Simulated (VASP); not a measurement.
Si11N16 (a cell with a defect), 27 atoms in the cell. The cell holds a defect, 27 atoms: a = 7.664 Å, b = 7.664 Å, c = 5.853 Å, α = 90.00°, β = 90.00°, γ = 120.00°. 

- Program: VASP 6.6.1
- Task: single point
- Functional: PBE
- Potentials or basis: VASP PAW PBE potentials, release 64 (Si, N)
- Cutoff: 520 eV
- k mesh: 1 × 1 × 1, shifted
- Occupations: fermi-dirac, width 0.01 eV
- Spin: no spin polarisation
- Dipole correction: no
- Charge: -4
- Further INCAR settings: ALGO = Normal; EDIFF = 1e-06; NBANDS = 81; NELECT = 128.0

Potentials or basis: VASP PAW PBE potentials, release 64 (Si, N).

Run with:

```console
$ cat potpaw_PBE.64/Si/POTCAR potpaw_PBE.64/N/POTCAR > POTCAR
$ mpirun -np 1 vasp_std > vasp.out
```

Hardware: 1 thread of AMD EPYC 7R43 64-Core Processor (Zen 3), with other jobs on the host.

**Question.** How long does it take, and how much memory?

**Answer.** Run time: 6 min on 1 thread of AMD EPYC 7R43 64-Core Processor (Zen 3), on a shared host, peak memory 0.42 GiB. Counts: scf iterations 17, k points 6.
